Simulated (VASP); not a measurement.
# SiTe (P1) in VASP: single point with PBE

Aim: the single point of SiTe with PBE.

All numbers are computed with VASP 6.6.1; they aren't measurements. Logs are shortened: lines on timing, memory, paths and dates and some standing lists are left out, and cuts for length are marked.

## 1. The cell of the first run

The typed cell holds 2 atoms: a = 4.089 Å, b = 4.013 Å, c = 4.079 Å, α = 61.93°, β = 60.83°, γ = 61.02°.

## 2. Single point, PBE, collinear spin

The input, POSCAR:

```
SiTe
1.0
   -0.0559240000      2.9069380000      2.8756870000
    2.8157330000     -0.0388940000      2.8586570000
    2.8467620000      2.9209370000     -0.0699240000
Si Te
1 1
Direct
    0.9515420000      0.9892300000      0.0357420000
    0.2590810000      0.2717430000      0.2573280000
```

The input, INCAR.step1:

```
SYSTEM = SiTe
ALGO     = Normal         ! electronic algorithm
EDIFF    = 1E-6           ! SCF threshold, eV
ENCUT    = 400            ! plane-wave cutoff, eV
GGA      = PE             ! functional
GGA_COMPAT= .False.      
ISIF     = 2              ! what is computed and relaxed
ISMEAR   = -1             ! smearing method
ISPIN    = 2              ! spin polarisation
LASPH    = .True.         ! aspherical terms in the spheres
LCHARG   = .True.         ! write CHGCAR
LORBIT   = 11             ! projections on sites
LREAL    = .False.        ! projectors in reciprocal space
LWAVE    = .False.        ! write WAVECAR
MAGMOM   = 0.5 0.5        ! initial moments
NBANDS   = 16             ! bands
NEDOS    = 2001           ! points of the DOS
NELECT   = 11.0         
NELM     = 200            ! most SCF steps
PREC     = Accurate       ! precision mode
SIGMA    = 0.098          ! smearing width, eV
```

The input, KPOINTS.step1:

```
Automatic mesh
0
Gamma
  5 5 5
  0.5 0.5 0.5
```

The input, INCAR.step2:

```
SYSTEM = SiTe
ALGO     = Normal         ! electronic algorithm
EDIFF    = 1E-6           ! SCF threshold, eV
ENCUT    = 400            ! plane-wave cutoff, eV
GGA      = PE             ! functional
GGA_COMPAT= .False.      
ICHARG   = 11             ! starting density
ISIF     = 2              ! what is computed and relaxed
ISMEAR   = -5             ! smearing method
ISPIN    = 2              ! spin polarisation
LASPH    = .True.         ! aspherical terms in the spheres
LCHARG   = .False.        ! write CHGCAR
LORBIT   = 10             ! projections on sites
LREAL    = .False.        ! projectors in reciprocal space
LWAVE    = .False.        ! write WAVECAR
MAGMOM   = 0.5 0.5        ! initial moments
NBANDS   = 16             ! bands
NEDOS    = 1001           ! points of the DOS
NELECT   = 11.0         
NELM     = 200            ! most SCF steps
PREC     = Accurate       ! precision mode
SIGMA    = 0.098          ! smearing width, eV
```

The input, KPOINTS.step2:

```
k-points
0
Gamma
  8 8 8
  0 0 0
```

Potentials or basis: VASP PAW PBE potentials, release 64 (Si, Te).

On the command line:

```console
cat potpaw_PBE.64/Si/POTCAR potpaw_PBE.64/Te/POTCAR > POTCAR
cp INCAR.step1 INCAR
cp KPOINTS.step1 KPOINTS
mpirun -np 1 vasp_std > vasp.out
cp INCAR.step2 INCAR
cp KPOINTS.step2 KPOINTS
mpirun -np 1 vasp_std > vasp.out
```

OUTCAR:

```text
SYSTEM = SiTe
   EDIFF = 1E-6
   ENCUT = 400
   GGA = PE
   ICHARG = 11
   ISIF = 2
   ISMEAR = -5
   ISPIN = 2
   LASPH = .True.
   LORBIT = 10
   LREAL = .False.
   NELECT = 11.0
   NELM = 200
   PREC = Accurate

 ion  position               nearest neighbor table
   1  0.952  0.989  0.036-   2 2.34   2 2.42   2 2.66   2 2.67
   2  0.259  0.272  0.257-   1 2.34   1 2.42   1 2.66   1 2.67

  LATTYP: Found a triclinic cell.
 ALAT       =     6.9803240049
 B/A-ratio  =     0.5748591241
 C/A-ratio  =     0.5924518040
 COS(alpha) =     0.0149354543
 COS(beta)  =     0.3062350234
 COS(gamma) =     0.8586892823

  Lattice vectors:

 A1 = (  -2.7598090000,  -2.8680440000,  -5.7343440000)
 A2 = (  -2.8157330000,   0.0388940000,  -2.8586570000)
 A3 = (   2.9026860000,   0.0139990000,  -2.9456110000)

Analysis of symmetry for initial positions (statically):
=====================================================================
 Subroutine PRICEL returns:
 Original cell was already a primitive cell.

 Routine SETGRP: Setting up the symmetry group for a
 triclinic supercell.

 Subroutine GETGRP returns: Found  1 space group operations
 (whereof  1 operations were pure point group operations)
 out of a pool of  2 trial point group operations.

The static configuration has the point symmetry C_1 .

Analysis of symmetry for dynamics (positions and initial velocities):
=====================================================================
 Subroutine PRICEL returns:
 Original cell was already a primitive cell.

 Routine SETGRP: Setting up the symmetry group for a
 triclinic supercell.

 Subroutine GETGRP returns: Found  1 space group operations
 (whereof  1 operations were pure point group operations)
 out of a pool of  2 trial point group operations.

The dynamic configuration has the point symmetry C_1 .

Analysis of structural, dynamic, and magnetic symmetry:
=====================================================================
 Subroutine PRICEL returns:
 Original cell was already a primitive cell.

 Routine SETGRP: Setting up the symmetry group for a
 triclinic supercell.

 Subroutine GETGRP returns: Found  1 space group operations
 (whereof  1 operations were pure point group operations)
 out of a pool of  2 trial point group operations.

The overall configuration has the point symmetry C_1 .

 Subroutine INISYM returns: Found  1 space group operations
 (whereof  1 operations are pure point group operations),
 and found     1 'primitive' translations

----------------------------------------------------------------------------------------

                                     Primitive cell

  volume of cell :      48.6653

  direct lattice vectors                    reciprocal lattice vectors
    -0.055924000  2.906938000  2.875687000    -0.171523451  0.171267952  0.171278169
     2.815733000 -0.038894000  2.858657000     0.176778284 -0.168138054  0.173403102
     2.846762000  2.920937000 -0.069924000     0.173055308  0.169669911 -0.168148330

  length of vectors
     4.089375472  4.012702944  4.079315654     0.296798277  0.299315223  0.294974371

  position of ions in fractional coordinates (direct lattice)
     0.951542000  0.989230000  0.035742000
     0.259081000  0.271743000  0.257328000

  ion indices of the primitive-cell ions
   primitive index   ion index
                 1           1
                 2           2

----------------------------------------------------------------------------------------

 KPOINTS: k-points

Automatic generation of k-mesh.
 Grid dimensions read from file:
 generate k-points for:    8    8    8

 Generating k-lattice:

  Cartesian coordinates                     Fractional coordinates (reciprocal lattice)
    -0.021440431  0.021408494  0.021409771     0.125000000  0.000000000  0.000000000
     0.022097285 -0.021017257  0.021675388     0.000000000  0.125000000  0.000000000
     0.021631914  0.021208739 -0.021018541     0.000000000  0.000000000  0.125000000

  Length of vectors
     0.037099785  0.037414403  0.036871796

  Shift w.r.t. Gamma in fractional coordinates (k-lattice)
     0.000000000  0.000000000  0.000000000

 TETIRR: Found   1536 inequivalent tetrahedra from     3072

 Subroutine IBZKPT returns following result:
 ===========================================

 Found    260 irreducible k-points:

 Following reciprocal coordinates:
            Coordinates               Weight
  0.000000  0.000000  0.000000      1.000000
  0.125000  0.000000 -0.000000      2.000000
  0.250000  0.000000 -0.000000      2.000000
  0.375000  0.000000 -0.000000      2.000000
  0.500000  0.000000 -0.000000      1.000000
  0.000000  0.125000  0.000000      2.000000
[... 16 lines left out ...]
  0.125000  0.375000  0.000000      2.000000
  0.250000  0.375000  0.000000      2.000000
 [... further k-points ...]
   k-points           NKPTS =    260   k-points in BZ     NKDIM =    260   number of bands    NBANDS=     16
   number of dos      NEDOS =   1001   number of ions     NIONS =      2
   total plane-waves  NPLWV =  21952
   dimension x,y,z NGX =    28 NGY =   28 NGZ =   28
   dimension x,y,z NGXF=    56 NGYF=   56 NGZF=   56
   ions per type =               1   1
   NGX,Y,Z   is equivalent  to a cutoff of  11.38, 11.60, 11.41 a.u.
   NGXF,Y,Z  is equivalent  to a cutoff of  22.77, 23.20, 22.82 a.u.
 SYSTEM =  SiTe
   PREC   = accura    normal or accurate (medium, high low for compatibility)
   ISTART =      0    job   : 0-new  1-cont  2-samecut
   ICHARG =     11    charge: 1-file 2-atom 10-const
   ISPIN  =      2    spin polarized calculation?
   LNONCOLLINEAR =      F non collinear calculations
   LSORBIT =      F    spin-orbit coupling
   LASPH  =      T    aspherical Exc in radial PAW
   ENCUT  =  400.0 eV  29.40 Ry    5.42 a.u.   6.67  6.54  6.65*2*pi/ulx,y,z
   NELM   =    200;   NELMIN=  2; NELMDL=  0     # of ELM steps
   EDIFF  = 0.1E-05   stopping-criterion for ELM
   LREAL  =      F    real-space projection
   EDIFFG = 0.1E-04   stopping-criterion for IOM
   NSW    =      0    number of steps for IOM
   IBRION =     -1    ionic relax: 0-MD 1-quasi-New 2-CG
   NFREE  =      0    steps in history (QN), initial steepest desc. (CG)
   ISIF   =      2    stress and relaxation
   ISYM   =      2    0-nonsym 1-usesym 2-fastsym
   POTIM  = 0.5000    time-step for ionic-motion
   TEBEG  =    0.0;   TEEND  =   0.0 temperature during run
   PSTRESS=    0.0 pullay stress
   NELECT =      11.0000    total number of electrons
   NUPDOWN=      -1.0000    fix difference up-down
   EMIN   =  10.00;   EMAX   =-10.00  energy-range for DOS
   EFERMI =   0.00;   METHOD = LEGACY
   ISMEAR =    -5;   SIGMA  =   0.10  broadening in eV -4-tet -1-fermi 0-gaus
   EFERMI_NEDOS =   21; number of points for ismear=-14 and -15
   IALGO  =     38    algorithm
   IMIX   =      4    mixing-type and parameters
     AMIX     =   0.40;   BMIX     =  1.00
     AMIX_MAG =   1.60;   BMIX_MAG =  1.00
  volume/ion in A,a.u.               =      24.33       164.20
  Fermi-wavevector in a.u.,A,eV,Ry     =   0.997239  1.884509 13.530802  0.994486
  Thomas-Fermi vector in A             =   2.129382
   LORBIT       =     10    0 simple, 1 ext, 2 COOP (PROOUT), +10 PAW based schemes
   GGA     = PE    functional components
   LHFCALC =     F    Hartree Fock is set to
   AEXX    =    0.0000 exact exchange contribution
   IVDW    =     0    specifies the selected vdW correction
   LEPSILON=     F    determine dielectric tensor
   LRPA    =     F    only Hartree local field effects (RPA)
 spin polarized calculation
 Fermi weights with tetrahedron method with Bloechl corrections
  energy-cutoff  :      400.00
  volume of cell :       48.67
 maximum number of plane-waves:       899

 number of electron      10.9999999 magnetization       0.0000897

 Free energy of the ion-electron system (eV)
  ---------------------------------------------------
  ext. energy  EPLUGINS =         0.00000000
  ---------------------------------------------------
  free energy    TOTEN  =         1.95646338 eV

  energy without entropy =        1.95646338  energy(sigma->0) =        1.95646338

 E-fermi :   8.4851     XC(G=0): -10.0147

 val. band max:        8.8979361844   @ k =   0.5000  -0.2500   0.2500
 cond. band min:       8.2227280013   @ k =   0.1250   0.0000  -0.0000
 fundamental gap:     -0.6752081831
 Fermi energy:         8.4850890435

 spin component 1

 k-point     1 :       0.0000    0.0000    0.0000
  band No.  band energies     occupation
      1      -7.4560      1.00000
      2       3.5589      1.00000
      3       4.7078      1.00000
      4       5.4230      1.00000
      5       5.6889      1.00000
      6       7.5832      1.00000
[... 8 lines left out ...]
     15      19.0151      0.00000
     16      26.0847      0.00000
[... 419 lines left out ...]
 k-point    24 :       0.2500    0.3750    0.0000
  band No.  band energies     occupation
      1      -6.1662      1.00000
      2      -0.3017      1.00000
      3       1.8575      1.00000
      4       3.2700      1.00000
      5       6.7477      1.00000
      6       8.0045      0.97841
[... 8 lines left out ...]
     15      19.9024      0.00000
     16      21.2565      0.00000

 [... further k-points ...]

 spin component 2

 k-point     1 :       0.0000    0.0000    0.0000
  band No.  band energies     occupation
      1      -7.4560      1.00000
      2       3.5590      1.00000
      3       4.7078      1.00000
      4       5.4231      1.00000
      5       5.6890      1.00000
      6       7.5832      1.00000
[... 8 lines left out ...]
     15      19.0153      0.00000
     16      26.0756      0.00000
[... 419 lines left out ...]
 k-point    24 :       0.2500    0.3750    0.0000
  band No.  band energies     occupation
      1      -6.1661      1.00000
      2      -0.3017      1.00000
      3       1.8575      1.00000
      4       3.2700      1.00000
      5       6.7477      1.00000
      6       8.0045      0.97840
[... 8 lines left out ...]
     15      19.9024      0.00000
     16      21.2566      0.00000

 [... further k-points ...]

------------------------ aborting loop because EDIFF is reached ----------------------------------------

  FORCE on cell =-STRESS in cart. coord.  units (eV):
  Direction    XX          YY          ZZ          XY          YZ          ZX
  --------------------------------------------------------------------------------------
  -------------------------------------------------------------------------------------
  Total       18.6025164     19.1563306     18.4494496     -2.1090151      0.5159296     -0.4577660
  in kB      612.4392573    630.6721435    607.3999335    -69.4338123     16.9856329    -15.0707483
  external PRESSURE =     616.8371114 kB  Pullay stress =       0.0000000 kB

 VOLUME and BASIS-vectors are now :
 -----------------------------------------------------------------------------
  energy-cutoff  :      400.00
  volume of cell :       48.67
      direct lattice vectors                 reciprocal lattice vectors
    -0.055924000  2.906938000  2.875687000    -0.171523451  0.171267952  0.171278169
     2.815733000 -0.038894000  2.858657000     0.176778284 -0.168138054  0.173403102
     2.846762000  2.920937000 -0.069924000     0.173055308  0.169669911 -0.168148330

 POSITION                                       TOTAL-FORCE (eV/Angst)
 -----------------------------------------------------------------------------------
      2.83394      2.83200      5.56171        -0.330033      0.132074      0.840078
      1.48322      1.49420      1.50386         0.330033     -0.132074     -0.840078
 -----------------------------------------------------------------------------------
    total drift:                               -0.012811     -0.014238     -0.021539

  FREE ENERGIE OF THE ION-ELECTRON SYSTEM (eV)
  ---------------------------------------------------
  free  energy   TOTEN  =         1.9564633751 eV

  energy  without entropy=        1.9564633751  energy(sigma->0) =        1.95646338

 total charge

# of ion       s       p       d       tot
------------------------------------------
    1        0.923   0.902   0.000   1.825
    2        1.432   2.089   0.176   3.697
--------------------------------------------------
tot          2.356   2.991   0.176   5.522

 magnetization (x)

# of ion       s       p       d       tot
------------------------------------------
    1        0.000  -0.000   0.000   0.000
    2       -0.000   0.000   0.000   0.000
--------------------------------------------------
tot         -0.000   0.000   0.000   0.000
```

Wall time 2.8 min (1 thread of Intel Xeon (Emerald Rapids), shared host); peak memory 0.32 GiB.

Results:

```yaml
Net_moment: 0.00 μB per cell
Valence_electrons_inside_the_program's_atomic_spheres: Si 1.82; Te 3.70
```

Levels at points of the mesh, in eV from the Fermi level:
Spin up:
| k point | band 3 | band 4 | band 5 | band 6 | band 7 | band 8 | band 9 | band 10 |
| --- | --- | --- | --- | --- | --- | --- | --- | --- |
| (0.00, 0.00, 0.00) | -3.78 | -3.06 | -2.80 | -0.90 | -0.58 | 0.17 | 3.37 | 5.12 |
| (0.50, 0.00, 0.00) | -5.17 | -4.20 | -2.29 | 0.13 | 1.41 | 4.17 | 5.69 | 6.29 |
| (0.00, 0.50, 0.00) | -5.34 | -4.18 | -2.55 | -0.24 | 1.46 | 3.96 | 6.03 | 6.19 |
| (0.50, 0.50, 0.00) | -6.77 | -5.86 | -2.94 | -1.49 | 5.13 | 5.88 | 6.80 | 7.83 |
| (0.00, 0.00, 0.50) | -5.65 | -4.08 | -2.83 | -0.36 | 1.19 | 3.75 | 6.34 | 6.43 |
| (0.50, 0.00, 0.50) | -6.31 | -5.83 | -2.56 | -1.84 | 5.62 | 5.80 | 6.99 | 7.15 |
| (0.00, 0.50, 0.50) | -6.36 | -6.10 | -2.49 | -2.26 | 5.56 | 5.80 | 6.77 | 7.36 |
| (0.50, 0.50, 0.50) | -5.71 | -4.59 | -3.36 | -0.59 | 0.86 | 3.46 | 6.71 | 7.06 |
Spin down:
```
           k point  band 4  band 5  band 6  band 7  band 8  band 9
(0.00, 0.00, 0.00)   -3.06   -2.80   -0.90   -0.58    0.17    3.37
(0.50, 0.00, 0.00)   -4.20   -2.29    0.13    1.41    4.17    5.69
(0.00, 0.50, 0.00)   -4.18   -2.55   -0.24    1.46    3.96    6.03
(0.50, 0.50, 0.00)   -5.86   -2.94   -1.49    5.13    5.88    6.80
(0.00, 0.00, 0.50)   -4.08   -2.83   -0.36    1.19    3.75    6.34
(0.50, 0.00, 0.50)   -5.83   -2.56   -1.84    5.62    5.80    6.99
(0.00, 0.50, 0.50)   -6.10   -2.49   -2.26    5.56    5.80    6.77
(0.50, 0.50, 0.50)   -4.59   -3.36   -0.59    0.86    3.46    6.71
```

Caveat: the k points lie up to 0.38 Å⁻¹ apart; the cell carries a net charge on a neutralising background, which shifts energy and pressure; the cell is charged against a uniform background, so pressure and absolute levels hang on convention; spin-orbit coupling is left out, which moves the levels of the heavy elements.
